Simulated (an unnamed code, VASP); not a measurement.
K2S in VASP and in the unnamed code

```
K S
1.0
     0.00000    3.70694    3.70694
     3.70694    0.00000    3.70694
     3.70694    3.70694    0.00000
K S
2 1
Direct
  0.25000 0.25000 0.25000
  0.75000 0.75000 0.75000
  0.00000 0.00000 0.00000
```

Alike in both runs: functional r2SCAN; k mesh 6 × 6 × 6; no spin polarisation.

|  | VASP | unnamed code |
| --- | --- | --- |
| version | VASP 6.6.1 | unnamed code |
| potentials or method | VASP PAW PBE potentials, release 64 (K_sv, S) | unnamed-code PAW |
| plane-wave cutoff (eV) | 550 | 500 |
| occupations | gaussian, width 0.01 eV | fixed |
| valence electrons in the cell | 24 | 24 |
| task | single point | band structure |

```csv
,VASP,unnamed code,unnamed code less VASP
gap on the k mesh at the Fermi level (eV),2.75,2.75,-0.006
least direct gap on the mesh (eV),2.94,2.94,-0.002
pressure (GPa),0.0,-0.1,-0.01
```

VASP's potentials were made for PBE, not for r2SCAN.

Run times:

|  | VASP | unnamed code |
| --- | --- | --- |
| wall time | not given | 2 s |
| run on | 1 core | 2 threads |
| processor | Intel Xeon Platinum 8259CL (Skylake/Cascade Lake) | AMD EPYC 7R13 (Zen 3) |
| launch command | `mpirun -np 1 vasp_std > vasp.out` | `dft run input.yaml --threads 2 --pin off --max-ram 20275MiB --backend cpu --events-out ev --progress --plain --runs-dir out` |

Each time is that of a single run on a shared host, so it is rough. A time includes anything else that the run computed. The unnamed code was a development build. These times show the scale of the cost.
